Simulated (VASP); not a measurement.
Here is a VASP 6.6.1 calculation.

The input INCAR:

```
SYSTEM = CsH
  PREC = Accurate
  ENCUT = 600
  EDIFF = 1E-8
  ISMEAR = 0
  SIGMA = 0.01
  LREAL = .FALSE.
  LASPH = .TRUE.
  NELM = 100
  ALGO = Normal
  ISIF = 3
  LWAVE = .FALSE.
  LCHARG = .FALSE.
  GGA = PS
  IBRION = 6
  NFREE = 2
  POTIM = 0.015
  NSW = 1
```

The input KPOINTS:

```
Automatic mesh
0
G
  6 6 6
  0 0 0
```

POSCAR

```
CsH
1.0
    0.0000000000      3.3758000000      3.3758000000
    3.3758000000      0.0000000000      3.3758000000
    3.3758000000      3.3758000000      0.0000000000
Cs H
1 1
Direct
    0.0000000000      0.0000000000      0.0000000000
    0.2500000000      0.2500000000      0.2500000000
```

Potentials or basis: VASP PAW PBE potentials, release 64 (Cs_sv, H).

Launch:

```bash
$ cat potpaw_PBE.64/Cs_sv/POTCAR potpaw_PBE.64/H/POTCAR > POTCAR
$ mpirun -np 1 vasp_std > vasp.out
```

Question: Estimate the elastic constants C11, C12, C44.

Answer: 9, 8, 2 GPa.

Question: Predict the Voigt bulk modulus.

Answer: 8 GPa.

Question: What does it give for the highest phonon frequency at Γ?

Answer: 527 cm⁻¹.

Clamped-ion elastic tensor (GPa):
```
9 8 8 0 0 0
8 9 8 0 0 0
8 8 9 0 0 0
0 0 0 7 0 0
0 0 0 0 7 0
0 0 0 0 0 7
```

On the elastic constants: the cell is under a pressure of 0.35 GPa, the mean of the first three numbers on OUTCAR's first "in kB" line. With IBRION = 6, VASP's tables follow a convention in which the nine constants of the upper-left block (C11, C12, …, C33) lack the cell's pressure, while stability, moduli and sound speeds follow from the slopes of stress against strain, which include it. So 0.35 GPa was added to those nine, and the others, such as C44, are unchanged. That makes C11 9 GPa in place of 8.

Caveat: the PAW data sets were made with another functional, which shifts forces and pressure a little.

Run time: the PBEsol elastic-constant run behind this (2 atoms in its input) took 4.6 min on one MPI rank of Intel Xeon 6975P-C (Granite Rapids). The host was shared, so the time is rough.
